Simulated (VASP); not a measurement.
# Ga2Ag2Se3 (P1) in VASP: notebook

The runs below take Ga2Ag2Se3 through single point, with PBE.

Program: VASP 6.6.1. These are calculated values, not measurements. Logs are shortened: lines on timing, memory, paths and dates and some standing lists are left out, and cuts for length are marked.

### 1 The cell of the first run

The typed cell holds 7 atoms: a = 6.049 Å, b = 6.049 Å, c = 6.975 Å, α = 64.30°, β = 64.30°, γ = 90.00°.

### 2 Single point, PBE

Contents of INCAR:

```
SYSTEM = Ga2Ag2Se3
PREC     = Accurate       ! precision mode
ENCUT    = 400            ! plane-wave cutoff, eV
EDIFF    = 1E-6           ! SCF threshold, eV
ISMEAR   = -1             ! smearing method
SIGMA    = 0.1            ! smearing width, eV
LREAL    = .False.        ! projectors in reciprocal space
LASPH    = .True.         ! aspherical terms in the spheres
NELM     = 120            ! most SCF steps
ALGO     = Normal         ! electronic algorithm
ISIF     = 2              ! what is computed and relaxed
LWAVE    = .False.        ! write WAVECAR
LCHARG   = .False.        ! write CHGCAR
GGA      = PE             ! functional
NBANDS   = 42             ! bands
GGA_COMPAT= .False.
```

Contents of KPOINTS:

```
regular mesh
0
Gamma
  3 3 3
  0 0 0
```

Contents of POSCAR:

```
Ga2Ag2Se3
1.0
    0.0000000000      6.0491190000      0.0000002700
    6.0491190000      0.0000000000      0.0000002700
    3.0245597500      3.0245597500     -5.5093267300
Ag Ga Se
2 2 3
Direct
   -0.0960375747     -0.0925225174      0.1447416333
    0.8396379432      0.2010940495      0.4331348272
    0.4634415929      0.6104119203     -0.1294348194
    0.2771228233      0.7743983770      0.5211700857
    0.5827351645      0.1738630627      0.2254181437
    0.8769258923      0.8319150403      0.7883606608
    0.1719056978      0.6154454926      0.2755571210
```

Potentials or basis: VASP PAW PBE potentials, release 64 (Ag, Ga_d, Se).

Run with:

```console
$ cat potpaw_PBE.64/Ag/POTCAR potpaw_PBE.64/Ga_d/POTCAR potpaw_PBE.64/Se/POTCAR > POTCAR
$ mpirun -np 1 vasp_std > vasp.out
```

OUTCAR:

```text
SYSTEM = Ga2Ag2Se3
   PREC = Accurate
   ENCUT = 400
   EDIFF = 1E-6
   ISMEAR = -1
   LREAL = .False.
   LASPH = .True.
   NELM = 120
   ISIF = 2
   GGA = PE

 ion  position               nearest neighbor table
   1  0.904  0.907  0.145-   7 2.54   5 2.55   6 2.78   2 3.13
   2  0.840  0.201  0.433-   5 2.59   6 2.62   7 2.69   1 3.13
   3  0.463  0.610  0.871-   6 2.54   7 2.62   4 2.91
   4  0.277  0.774  0.521-   5 2.43   6 2.47   7 2.58   3 2.91
   5  0.583  0.174  0.225-   4 2.43   1 2.55   2 2.59
   6  0.877  0.832  0.788-   4 2.47   3 2.54   2 2.62   1 2.78
   7  0.172  0.615  0.276-   1 2.54   4 2.58   3 2.62   2 2.69

  LATTYP: Found a body centered tetragonal cell.
 ALAT       =     6.0491190000
 C/A-ratio  =     1.8215303749

  Lattice vectors:

 A1 = (  -3.0245597500,   3.0245592500,   5.5093270000)
 A2 = (   3.0245592500,  -3.0245597500,   5.5093270000)
 A3 = (   3.0245597500,   3.0245597500,  -5.5093267300)

Analysis of symmetry for initial positions (statically):
=====================================================================
 Subroutine PRICEL returns:
 Original cell was already a primitive cell.

 Routine SETGRP: Setting up the symmetry group for a
 body centered tetragonal supercell.

 Subroutine GETGRP returns: Found  1 space group operations
 (whereof  1 operations were pure point group operations)
 out of a pool of 16 trial point group operations.

The static configuration has the point symmetry C_1 .

Analysis of symmetry for dynamics (positions and initial velocities):
=====================================================================
 Subroutine PRICEL returns:
 Original cell was already a primitive cell.

 Routine SETGRP: Setting up the symmetry group for a
 body centered tetragonal supercell.

 Subroutine GETGRP returns: Found  1 space group operations
 (whereof  1 operations were pure point group operations)
 out of a pool of 16 trial point group operations.

The dynamic configuration has the point symmetry C_1 .

 Subroutine INISYM returns: Found  1 space group operations
 (whereof  1 operations are pure point group operations),
 and found     1 'primitive' translations

----------------------------------------------------------------------------------------

                                     Primitive cell

  volume of cell :     201.5964

  direct lattice vectors                    reciprocal lattice vectors
     0.000000000  6.049119000  0.000000270    -0.000000004  0.165313325  0.090755194
     6.049119000  0.000000000  0.000000270     0.165313325 -0.000000004  0.090755194
     3.024559750  3.024559750 -5.509326730     0.000000008  0.000000008 -0.181510373

  length of vectors
     6.049119000  6.049119000  6.974855151     0.188586852  0.188586852  0.181510373

  position of ions in fractional coordinates (direct lattice)
     0.903962425  0.907477483  0.144741633
     0.839637943  0.201094050  0.433134827
     0.463441593  0.610411920  0.870565181
     0.277122823  0.774398377  0.521170086
     0.582735165  0.173863063  0.225418144
     0.876925892  0.831915040  0.788360661
     0.171905698  0.615445493  0.275557121

  ion indices of the primitive-cell ions
   primitive index   ion index
                 1           1
                 2           2
                 3           3
                 4           4
                 5           5
                 6           6
                 7           7

----------------------------------------------------------------------------------------

 KPOINTS: regular mesh

Automatic generation of k-mesh.
 Grid dimensions read from file:
 generate k-points for:    3    3    3

 Generating k-lattice:

  Cartesian coordinates                     Fractional coordinates (reciprocal lattice)
    -0.000000001  0.055104442  0.030251731     0.333333333  0.000000000  0.000000000
     0.055104442 -0.000000001  0.030251731     0.000000000  0.333333333  0.000000000
     0.000000003  0.000000003 -0.060503458     0.000000000  0.000000000  0.333333333

  Length of vectors
     0.062862284  0.062862284  0.060503458

  Shift w.r.t. Gamma in fractional coordinates (k-lattice)
     0.000000000  0.000000000  0.000000000

 Subroutine IBZKPT returns following result:
 ===========================================

 Found     14 irreducible k-points:

 Following reciprocal coordinates:
            Coordinates               Weight
  0.000000  0.000000  0.000000      1.000000
  0.333333  0.000000 -0.000000      2.000000
 -0.000000 -0.333333 -0.333333      2.000000
 -0.333333 -0.000000 -0.333333      2.000000
  0.000000  0.333333 -0.000000      2.000000
  0.333333  0.333333  0.000000      2.000000
  0.333333 -0.333333 -0.333333      2.000000
 -0.333333 -0.333333  0.333333      2.000000
 -0.333333  0.333333 -0.333333      2.000000
 -0.333333  0.333333  0.000000      2.000000
  0.333333  0.333333  0.333333      2.000000
  0.000000  0.000000  0.333333      2.000000
 -0.333333  0.000000  0.333333      2.000000
 -0.000000  0.333333 -0.333333      2.000000
   k-points           NKPTS =     14   k-points in BZ     NKDIM =     14   number of bands    NBANDS=     42
   number of dos      NEDOS =    301   number of ions     NIONS =      7
   total plane-waves  NPLWV =  76800
   dimension x,y,z NGX =    40 NGY =   40 NGZ =   48
   dimension x,y,z NGXF=    80 NGYF=   80 NGZF=   96
   ions per type =               2   2   3
   NGX,Y,Z   is equivalent  to a cutoff of  10.99, 10.99, 11.44 a.u.
   NGXF,Y,Z  is equivalent  to a cutoff of  21.99, 21.99, 22.88 a.u.
 SYSTEM =  Ga2Ag2Se3
   PREC   = accura    normal or accurate (medium, high low for compatibility)
   ISTART =      0    job   : 0-new  1-cont  2-samecut
   ICHARG =      2    charge: 1-file 2-atom 10-const
   ISPIN  =      1    spin polarized calculation?
   LNONCOLLINEAR =      F non collinear calculations
   LSORBIT =      F    spin-orbit coupling
   LASPH  =      T    aspherical Exc in radial PAW
   ENCUT  =  400.0 eV  29.40 Ry    5.42 a.u.   9.86  9.86 11.37*2*pi/ulx,y,z
   NELM   =    120;   NELMIN=  2; NELMDL= -5     # of ELM steps
   EDIFF  = 0.1E-05   stopping-criterion for ELM
   LREAL  =      F    real-space projection
   EDIFFG = 0.1E-04   stopping-criterion for IOM
   NSW    =      0    number of steps for IOM
   IBRION =     -1    ionic relax: 0-MD 1-quasi-New 2-CG
   NFREE  =      0    steps in history (QN), initial steepest desc. (CG)
   ISIF   =      2    stress and relaxation
   ISYM   =      2    0-nonsym 1-usesym 2-fastsym
   POTIM  = 0.5000    time-step for ionic-motion
   TEBEG  =    0.0;   TEEND  =   0.0 temperature during run
   PSTRESS=    0.0 pullay stress
   NELECT =      66.0000    total number of electrons
   NUPDOWN=      -1.0000    fix difference up-down
   EMIN   =  10.00;   EMAX   =-10.00  energy-range for DOS
   EFERMI =   0.00;   METHOD = LEGACY
   ISMEAR =    -1;   SIGMA  =   0.10  broadening in eV -4-tet -1-fermi 0-gaus
   EFERMI_NEDOS =   21; number of points for ismear=-14 and -15
   IALGO  =     38    algorithm
   IMIX   =      4    mixing-type and parameters
     AMIX     =   0.40;   BMIX     =  1.00
     AMIX_MAG =   1.60;   BMIX_MAG =  1.00
  volume/ion in A,a.u.               =      28.80       194.35
  Fermi-wavevector in a.u.,A,eV,Ry     =   1.128310  2.132197 17.321360  1.273084
  Thomas-Fermi vector in A             =   2.265000
   LORBIT       =      0    0 simple, 1 ext, 2 COOP (PROOUT), +10 PAW based schemes
   GGA     = PE    functional components
   LHFCALC =     F    Hartree Fock is set to
   AEXX    =    0.0000 exact exchange contribution
   IVDW    =     0    specifies the selected vdW correction
   LEPSILON=     F    determine dielectric tensor
   LRPA    =     F    only Hartree local field effects (RPA)
 non-spin polarized calculation
  energy-cutoff  :      400.00
  volume of cell :      201.60
 maximum number of plane-waves:      3672
   NGX = 19   NGY = 19   NGZ = 23

 number of electron      65.9999999 magnetization

 Free energy of the ion-electron system (eV)
  ---------------------------------------------------
  ext. energy  EPLUGINS =         0.00000000
  ---------------------------------------------------
  free energy    TOTEN  =       -23.11431638 eV

  energy without entropy =      -23.10638321  energy(sigma->0) =      -23.11034979

 E-fermi :   2.3655     XC(G=0):  -8.6032

 val. band max:        1.9861649247   @ k =  -0.3333  -0.0000  -0.3333
 cond. band min:       2.8082746213   @ k =   0.0000   0.0000   0.3333
 fundamental gap:      0.8221096965
 Fermi energy:         2.3654886509

 k-point     1 :       0.0000    0.0000    0.0000
  band No.  band energies     occupation
      1     -12.7844      2.00000
      2     -12.7622      2.00000
      3     -12.7134      2.00000
      4     -12.6786      2.00000
      5     -12.6490      2.00000
      6     -12.5114      2.00000
[... 34 lines left out ...]
     41       7.0923      0.00000
     42       8.2869      0.00000

 k-point     2 :       0.3333    0.0000   -0.0000
  band No.  band energies     occupation
      1     -12.7882      2.00000
      2     -12.7604      2.00000
      3     -12.7134      2.00000
      4     -12.6780      2.00000
      5     -12.6488      2.00000
      6     -12.5101      2.00000
[... 34 lines left out ...]
     41       7.5649      0.00000
     42       7.9420      0.00000

 k-point     3 :      -0.0000   -0.3333   -0.3333
  band No.  band energies     occupation
      1     -12.7852      2.00000
      2     -12.7651      2.00000
      3     -12.7137      2.00000
      4     -12.6784      2.00000
      5     -12.6489      2.00000
      6     -12.5076      2.00000
[... 447 lines left out ...]
      4     -12.6778      2.00000
      5     -12.6487      2.00000
      6     -12.5066      2.00000
[... 34 lines left out ...]
     41       7.2577      0.00000
     42       7.9628      0.00000

 k-point    14 :      -0.0000    0.3333   -0.3333
  band No.  band energies     occupation
      1     -12.7861      2.00000
      2     -12.7663      2.00000
      3     -12.7136      2.00000
      4     -12.6780      2.00000
      5     -12.6490      2.00000
      6     -12.5081      2.00000
[... 34 lines left out ...]
     41       7.7268      0.00000
     42       8.2349      0.00000

------------------------ aborting loop because EDIFF is reached ----------------------------------------

  FORCE on cell =-STRESS in cart. coord.  units (eV):
  Direction    XX          YY          ZZ          XY          YZ          ZX
  --------------------------------------------------------------------------------------
  -------------------------------------------------------------------------------------
  Total       -0.7132929     -2.4475610     -2.5016958     -0.9178661      1.9842372      0.8839858
  in kB       -5.6688594    -19.4518672    -19.8821008     -7.2946944     15.7696248      7.0254322
  external PRESSURE =     -15.0009425 kB  Pullay stress =       0.0000000 kB

 VOLUME and BASIS-vectors are now :
 -----------------------------------------------------------------------------
  energy-cutoff  :      400.00
  volume of cell :      201.60
      direct lattice vectors                 reciprocal lattice vectors
     0.000000000  6.049119000  0.000000270    -0.000000004  0.165313325  0.090755194
     6.049119000  0.000000000  0.000000270     0.165313325 -0.000000004  0.090755194
     3.024559750  3.024559750 -5.509326730     0.000000008  0.000000008 -0.181510373

 POSITION                                       TOTAL-FORCE (eV/Angst)
 -----------------------------------------------------------------------------------
      5.92722      5.90596     -0.79743        -0.001709      0.000277      0.000336
      2.52648      6.38911     -2.38628         0.003609     -0.000399      0.002110
      6.32553      5.43649     -4.79623        -0.011699     -0.005693      0.003098
      6.26074      3.25266     -2.87130        -0.006065      0.011254     -0.000881
      1.73351      4.20682     -1.24190         0.007912     -0.001244      0.007506
      7.41680      7.68907     -4.34334         0.009790      0.007626     -0.002429
      4.55634      1.87332     -1.51813        -0.001838     -0.011821     -0.009741
 -----------------------------------------------------------------------------------
    total drift:                                0.001178      0.000187      0.000262

  FREE ENERGIE OF THE ION-ELECTRON SYSTEM (eV)
  ---------------------------------------------------
  free  energy   TOTEN  =       -23.1143163833 eV

  energy  without entropy=      -23.1063832058  energy(sigma->0) =      -23.11034979
```

Wall time 2.2 min (1 thread of Intel Xeon 8481C, shared host); peak memory 0.29 GiB.

What came out:

```
Free energy            : -23.1143 eV
Pressure               : -1.5 GPa
Largest force          : 0.015 eV/Å
Band gap on the k mesh : 0.82 eV
```

Forces in eV/Å, atoms in the order of the input:
```
Ag  -0.002  0.000  0.000
Ag   0.004  0.000  0.002
Ga  -0.012 -0.006  0.003
Ga  -0.006  0.011 -0.001
Se   0.008 -0.001  0.008
Se   0.010  0.008 -0.002
Se  -0.002 -0.012 -0.010
```

A k mesh can miss the band edges. As with any semilocal functional, this PBE gap is likely too small.

### 3 Single point, PBE

Contents of INCAR:

```
SYSTEM = Ga2Ag2Se3
PREC = Accurate
ENCUT = 400
EDIFF = 1E-6
ISMEAR = -1
SIGMA = 0.1
LREAL = .False.
LASPH = .True.
NELM = 120
ALGO = Normal
ISIF = 2
LWAVE = .False.
LCHARG = .False.
GGA = PE
NBANDS = 42
GGA_COMPAT = .False.
```

Contents of KPOINTS:

```
Automatic mesh
0
Gamma
  3 3 3
  0 0 0
```

Contents of POSCAR:

```
Ga2Ag2Se3
1.0
    0.0000000000      6.0491190000      0.0000002700
    6.0491190000      0.0000000000      0.0000002700
    3.0245597500      3.0245597500     -5.5093267300
Ag Ga Se
2 2 3
Direct
    0.0349008819      0.0931711854     -0.0162825641
    0.6841871718     -0.0105551534      0.4787421968
    0.5202954532      0.5995169067      0.0439640476
    0.1844069289      0.5890109713      0.6264457307
    0.5602500583      0.1730500380      0.1467753208
    0.9018068611      0.9077055713      0.7321763051
    0.1065660710      0.6489822476      0.2454073375
```

Potentials or basis: VASP PAW PBE potentials, release 64 (Ag, Ga_d, Se).

Run with:

```console
$ cat potpaw_PBE.64/Ag/POTCAR potpaw_PBE.64/Ga_d/POTCAR potpaw_PBE.64/Se/POTCAR > POTCAR
$ mpirun -np 1 vasp_std > vasp.out
```

It took 2.4 min on 1 thread of Intel Xeon 8481C, shared host; peak memory 0.29 GiB.

Results (log left out):

| Property | Result |
| --- | --- |
| Free energy | -22.8638 eV |
| Pressure | -1.2 GPa |
| Largest force | 0.374 eV/Å |
| Band gap on the k mesh | 1.24 eV |

Forces on the atoms (eV/Å):
```
Ag   0.152  0.093  0.070
Ag   0.241 -0.152  0.136
Ga  -0.119  0.058 -0.182
Ga  -0.024 -0.098 -0.014
Se  -0.030  0.043 -0.141
Se  -0.316 -0.164  0.116
Se   0.096  0.219  0.015
```

Stress tensor (GPa, compression positive):
```
-0.80  0.70 -0.92
 0.70 -1.55  0.10
-0.92  0.10 -1.22
```

Levels at points of the mesh, in eV from the valence-band top:
```tsv
k point	band 29	band 30	band 31	band 32	band 33	band 34	band 35	band 36	band 37	band 38
(0.00, 0.00, 0.00)	-1.82	-1.52	-1.16	-0.52	-0.20	1.84	2.20	2.58	3.81	3.89
```

A k mesh can miss the band edges.

[end of part 1 of 2]
